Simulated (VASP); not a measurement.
# Ta4W (I4/mmm) in VASP: single point with PBE

Aim: the single point of Ta4W with PBE.

Everything below comes from runs of VASP 6.6.1. Logs are shortened: lines on timing, memory, paths and dates and some standing lists are left out, and cuts for length are marked.

**1. The cell of the first run**

The structure is tetragonal, space group I4/mmm (No. 139). Conventional cell: a = 3.279 Å, b = 3.279 Å, c = 16.540 Å, α = 90.00°, β = 90.00°, γ = 90.00°. Within 3.7 Å of Ta (site symmetry 4mm) lie 4 W at 2.81 Å and 10 Ta at 2.88 to 3.38 Å. Within 3.8 Å of Ta (site symmetry 4mm) lie 13 Ta at 2.86 to 3.38 Å and 1 W at 3.30 Å. Within 3.7 Å of W (site symmetry 4/mmm) lie 10 Ta at 2.81 to 3.30 Å and 4 W at 3.28 Å.

**2. Single point, PBE**

File INCAR:

```
SYSTEM = Ta4W
PREC = Accurate
ENCUT = 520
EDIFF = 1E-6
ISMEAR = 0
SIGMA = 0.1
LREAL = .FALSE.
LASPH = .TRUE.
NELM = 60
ALGO = Fast
ISIF = 2
LWAVE = .FALSE.
LCHARG = .TRUE.
GGA = PE
LELF = .TRUE.
LVHAR = .TRUE.
NBANDS = 37
```

File KPOINTS:

```
regular mesh
0
G
  16 16 16
  0 0 0
```

File POSCAR:

```
Ta4W
1.0
   -1.6394818000      1.6394818000      8.2702159000
    1.6394818000     -1.6394818000      8.2702159000
    1.6394818000      1.6394818000     -8.2702159000
Ta W
4 1
Direct
    0.5961890000      0.5961890000      0.0000000000
    0.1995960000      0.1995960000      0.0000000000
    0.8004040000      0.8004040000      0.0000000000
    0.4038110000      0.4038110000      0.0000000000
    0.0000000000      0.0000000000      0.0000000000
```

Potentials or basis: VASP PAW PBE potentials, release 64 (Ta_pv, W_sv).

On the command line:

```console
$ cat potpaw_PBE.64/Ta_pv/POTCAR potpaw_PBE.64/W_sv/POTCAR > POTCAR
$ mpirun -np 1 vasp_std > vasp.out
```

OUTCAR:

```text
SYSTEM = Ta4W
   PREC = Accurate
   ENCUT = 520
   EDIFF = 1E-6
   ISMEAR = 0
   LREAL = .FALSE.
   LASPH = .TRUE.
   NELM = 60
   ISIF = 2
   GGA = PE

 ion  position               nearest neighbor table
   1  0.596  0.596  0.000-   5 2.81   5 2.81   5 2.81   5 2.81   2 2.88   2 2.88   2 2.88   2 2.88
                             4 3.18   3 3.38
   2  0.200  0.200  0.000-   3 2.86   3 2.86   3 2.86   3 2.86   1 2.88   1 2.88   1 2.88   1 2.88
                             5 3.30   4 3.38
   3  0.800  0.800  0.000-   2 2.86   2 2.86   2 2.86   2 2.86   4 2.88   4 2.88   4 2.88   4 2.88
                             5 3.30   1 3.38
   4  0.404  0.404  0.000-   5 2.81   5 2.81   5 2.81   5 2.81   3 2.88   3 2.88   3 2.88   3 2.88
                             1 3.18   2 3.38
   5  0.000  0.000  0.000-   1 2.81   1 2.81   1 2.81   4 2.81   4 2.81   4 2.81   1 2.81   4 2.81
                             2 3.30   3 3.30

  LATTYP: Found a body centered tetragonal cell.
 ALAT       =     3.2789636000
 C/A-ratio  =     5.0444084832

  Lattice vectors:

 A1 = (  -1.6394818000,   1.6394818000,   8.2702159000)
 A2 = (   1.6394818000,  -1.6394818000,   8.2702159000)
 A3 = (   1.6394818000,   1.6394818000,  -8.2702159000)

Analysis of symmetry for initial positions (statically):
=====================================================================
 Subroutine PRICEL returns:
 Original cell was already a primitive cell.

 Routine SETGRP: Setting up the symmetry group for a
 body centered tetragonal supercell.

 Subroutine GETGRP returns: Found 16 space group operations
 (whereof 16 operations were pure point group operations)
 out of a pool of 16 trial point group operations.

The static configuration has the point symmetry D_4h.

Analysis of symmetry for dynamics (positions and initial velocities):
=====================================================================
 Subroutine PRICEL returns:
 Original cell was already a primitive cell.

 Routine SETGRP: Setting up the symmetry group for a
 body centered tetragonal supercell.

 Subroutine GETGRP returns: Found 16 space group operations
 (whereof 16 operations were pure point group operations)
 out of a pool of 16 trial point group operations.

The dynamic configuration has the point symmetry D_4h.

 Subroutine INISYM returns: Found 16 space group operations
 (whereof 16 operations are pure point group operations),
 and found     1 'primitive' translations

----------------------------------------------------------------------------------------

                                     Primitive cell

  volume of cell :      88.9181

  direct lattice vectors                    reciprocal lattice vectors
    -1.639481800  1.639481800  8.270215900     0.000000000  0.304974413  0.060457914
     1.639481800 -1.639481800  8.270215900     0.304974413  0.000000000  0.060457914
     1.639481800  1.639481800 -8.270215900     0.304974413  0.304974413  0.000000000

  length of vectors
     8.589078657  8.589078657  8.589078657     0.310909234  0.310909234  0.431298951

  position of ions in fractional coordinates (direct lattice)
     0.596189000  0.596189000  0.000000000
     0.199596000  0.199596000  0.000000000
     0.800404000  0.800404000  0.000000000
     0.403811000  0.403811000  0.000000000
     0.000000000  0.000000000  0.000000000

  ion indices of the primitive-cell ions
   primitive index   ion index
                 1           1
                 2           2
                 3           3
                 4           4
                 5           5

----------------------------------------------------------------------------------------

 KPOINTS: regular mesh

Automatic generation of k-mesh.
 Grid dimensions read from file:
 generate k-points for:   16   16   16

 Generating k-lattice:

  Cartesian coordinates                     Fractional coordinates (reciprocal lattice)
     0.000000000  0.019060901  0.003778620     0.062500000  0.000000000 -0.000000000
     0.019060901  0.000000000  0.003778620     0.000000000  0.062500000 -0.000000000
     0.019060901  0.019060901  0.000000000     0.000000000  0.000000000  0.062500000

  Length of vectors
     0.019431827  0.019431827  0.026956184

  Shift w.r.t. Gamma in fractional coordinates (k-lattice)
     0.000000000  0.000000000  0.000000000

 Subroutine IBZKPT returns following result:
 ===========================================

 Found    349 irreducible k-points:

 Following reciprocal coordinates:
            Coordinates               Weight
  0.000000  0.000000  0.000000      1.000000
  0.062500  0.000000  0.000000      8.000000
  0.125000  0.000000  0.000000      8.000000
  0.187500 -0.000000  0.000000      8.000000
  0.250000  0.000000  0.000000      8.000000
  0.312500  0.000000  0.000000      8.000000
[... 16 lines left out ...]
 -0.125000  0.062500  0.000000     16.000000
 -0.062500  0.062500  0.000000      4.000000
 [... further k-points ...]
   k-points           NKPTS =    349   k-points in BZ     NKDIM =    349   number of bands    NBANDS=     37
   number of dos      NEDOS =    301   number of ions     NIONS =      5
   total plane-waves  NPLWV = 262144
   dimension x,y,z NGX =    64 NGY =   64 NGZ =   64
   dimension x,y,z NGXF=   128 NGYF=  128 NGZF=  128
   ions per type =               4   1
   NGX,Y,Z   is equivalent  to a cutoff of  12.39, 12.39, 12.39 a.u.
   NGXF,Y,Z  is equivalent  to a cutoff of  24.78, 24.78, 24.78 a.u.
 SYSTEM =  Ta4W
   PREC   = accura    normal or accurate (medium, high low for compatibility)
   ISTART =      0    job   : 0-new  1-cont  2-samecut
   ICHARG =      2    charge: 1-file 2-atom 10-const
   ISPIN  =      1    spin polarized calculation?
   LNONCOLLINEAR =      F non collinear calculations
   LSORBIT =      F    spin-orbit coupling
   LASPH  =      T    aspherical Exc in radial PAW
   ENCUT  =  520.0 eV  38.22 Ry    6.18 a.u.  15.97 15.97 15.97*2*pi/ulx,y,z
   NELM   =     60;   NELMIN=  2; NELMDL= -5     # of ELM steps
   EDIFF  = 0.1E-05   stopping-criterion for ELM
   LREAL  =      F    real-space projection
   EDIFFG = 0.1E-04   stopping-criterion for IOM
   NSW    =      0    number of steps for IOM
   IBRION =     -1    ionic relax: 0-MD 1-quasi-New 2-CG
   NFREE  =      0    steps in history (QN), initial steepest desc. (CG)
   ISIF   =      2    stress and relaxation
   ISYM   =      2    0-nonsym 1-usesym 2-fastsym
   POTIM  = 0.5000    time-step for ionic-motion
   TEBEG  =    0.0;   TEEND  =   0.0 temperature during run
   PSTRESS=    0.0 pullay stress
   NELECT =      58.0000    total number of electrons
   NUPDOWN=      -1.0000    fix difference up-down
   EMIN   =  10.00;   EMAX   =-10.00  energy-range for DOS
   EFERMI =   0.00;   METHOD = LEGACY
   ISMEAR =     0;   SIGMA  =   0.10  broadening in eV -4-tet -1-fermi 0-gaus
   EFERMI_NEDOS =   21; number of points for ismear=-14 and -15
   IALGO  =     68    algorithm
   IMIX   =      4    mixing-type and parameters
     AMIX     =   0.40;   BMIX     =  1.00
     AMIX_MAG =   1.60;   BMIX_MAG =  1.00
  volume/ion in A,a.u.               =      17.78       120.01
  Fermi-wavevector in a.u.,A,eV,Ry     =   1.419779  2.682994 27.426257  2.015773
  Thomas-Fermi vector in A             =   2.540764
   LORBIT       =      0    0 simple, 1 ext, 2 COOP (PROOUT), +10 PAW based schemes
   GGA     = PE    functional components
   LHFCALC =     F    Hartree Fock is set to
   AEXX    =    0.0000 exact exchange contribution
   IVDW    =     0    specifies the selected vdW correction
   LEPSILON=     F    determine dielectric tensor
   LRPA    =     F    only Hartree local field effects (RPA)
 non-spin polarized calculation
 RMM-DIIS sequential band-by-band and
 Gauss-broadening in eV      SIGMA  =   0.10
  energy-cutoff  :      520.00
  volume of cell :       88.92
 maximum number of plane-waves:      2420
   NGX = 31   NGY = 31   NGZ = 31

 number of electron      58.0000003 magnetization

 Free energy of the ion-electron system (eV)
  ---------------------------------------------------
  ext. energy  EPLUGINS =         0.00000000
  ---------------------------------------------------
  free energy    TOTEN  =       -60.39724919 eV

  energy without entropy =      -60.36857161  energy(sigma->0) =      -60.38291040

 E-fermi :   6.2971     XC(G=0): -12.7437

 val. band max:        6.2970459934   @ k =  -0.1875   0.3750   0.0625
 cond. band min:       6.2973147471   @ k =  -0.3125  -0.3750   0.0625
 fundamental gap:      0.0002687537
 Fermi energy:         6.2971479156

 k-point     1 :       0.0000    0.0000    0.0000
  band No.  band energies     occupation
      1     -66.8945      2.00000
      2     -31.1373      2.00000
      3     -31.0782      2.00000
      4     -31.0782      2.00000
      5     -27.6395      2.00000
      6     -27.4972      2.00000
[... 29 lines left out ...]
     36      10.1327      0.00000
     37      10.3538      0.00000

 k-point     2 :       0.0625    0.0000    0.0000
  band No.  band energies     occupation
      1     -66.8943      2.00000
      2     -31.1376      2.00000
      3     -31.0850      2.00000
      4     -31.0770      2.00000
      5     -27.6365      2.00000
      6     -27.5248      2.00000
[... 29 lines left out ...]
     36       9.8663      0.00000
     37      10.0117      0.00000

 k-point     3 :       0.1250    0.0000    0.0000
  band No.  band energies     occupation
      1     -66.8937      2.00000
      2     -31.1383      2.00000
      3     -31.1041      2.00000
      4     -31.0734      2.00000
      5     -27.6336      2.00000
      6     -27.5794      2.00000
[... 29 lines left out ...]
     36       9.4893      0.00000
     37       9.6100      0.00000

 k-point     4 :       0.1875   -0.0000    0.0000
  band No.  band energies     occupation
      1     -66.8929      2.00000
      2     -31.1395      2.00000
      3     -31.1326      2.00000
      4     -31.0681      2.00000
      5     -27.6496      2.00000
      6     -27.6422      2.00000
[... 29 lines left out ...]
     36       8.9796      0.00000
     37       9.0569      0.00000
[... 683 lines left out ...]
      1     -66.8927      2.00000
      2     -31.1390      2.00000
      3     -31.1316      2.00000
      4     -31.0751      2.00000
      5     -27.6469      2.00000
      6     -27.6359      2.00000
[... 29 lines left out ...]
     36       9.2522      0.00000
     37       9.7307      0.00000

 k-point    23 :      -0.1250    0.0625    0.0000
  band No.  band energies     occupation
      1     -66.8935      2.00000
      2     -31.1382      2.00000
      3     -31.1030      2.00000
      4     -31.0802      2.00000
      5     -27.6317      2.00000
      6     -27.5756      2.00000
[... 29 lines left out ...]
     36       9.6044      0.00000
     37       9.9180      0.00000

 k-point    24 :      -0.0625    0.0625    0.0000
  band No.  band energies     occupation
      1     -66.8941      2.00000
      2     -31.1377      2.00000
      3     -31.0843      2.00000
      4     -31.0832      2.00000
      5     -27.6342      2.00000
      6     -27.5280      2.00000
[... 29 lines left out ...]
     36       9.4131      0.00000
     37      10.0197      0.00000

 [... further k-points ...]
[... 5 lines left out ...]
  --------------------------------------------------------------------------------------
  -------------------------------------------------------------------------------------
  Total        0.0667632      0.0667632      0.1033385      0.0000000      0.0000000      0.0000000
  in kB        1.2029781      1.2029781      1.8620127      0.0000000      0.0000000      0.0000000
  external PRESSURE =       1.4226563 kB  Pullay stress =       0.0000000 kB

 VOLUME and BASIS-vectors are now :
 -----------------------------------------------------------------------------
  energy-cutoff  :      520.00
  volume of cell :       88.92
      direct lattice vectors                 reciprocal lattice vectors
    -1.639481800  1.639481800  8.270215900     0.000000000  0.304974413  0.060457914
     1.639481800 -1.639481800  8.270215900     0.304974413  0.000000000  0.060457914
     1.639481800  1.639481800 -8.270215900     0.304974413  0.304974413  0.000000000

 POSITION                                       TOTAL-FORCE (eV/Angst)
 -----------------------------------------------------------------------------------
      0.00000      0.00000      9.86122         0.000000      0.000000      0.015661
      0.00000      0.00000      3.30140         0.000000      0.000000      0.001673
      0.00000      0.00000     13.23903         0.000000      0.000000     -0.001673
      0.00000      0.00000      6.67921        -0.000000     -0.000000     -0.015661
      0.00000      0.00000      0.00000         0.000000      0.000000      0.000000
 -----------------------------------------------------------------------------------
    total drift:                                0.000000      0.000000      0.000000

  FREE ENERGIE OF THE ION-ELECTRON SYSTEM (eV)
  ---------------------------------------------------
  free  energy   TOTEN  =       -60.3972491850 eV

  energy  without entropy=      -60.3685716141  energy(sigma->0) =      -60.38291040
```

Wall time 56 min (1 thread of Intel Xeon 6975P-C (Granite Rapids), shared host); peak memory 1.3 GiB.

What came out:

- Free energy: -60.3972 eV
- Pressure: 0.1 GPa
- Largest force: 0.016 eV/Å
- Band gap on the k mesh: zero (bands 29 and 30 overlap by 2.05 eV)

Forces in eV/Å, atoms in the order of the input:
```
Ta   0.000  0.000  0.016
Ta   0.000  0.000  0.002
Ta   0.000  0.000 -0.002
Ta   0.000  0.000 -0.016
W    0.000  0.000  0.000
```

Caveat: spin-orbit coupling is left out, which moves the levels of the heavy elements.
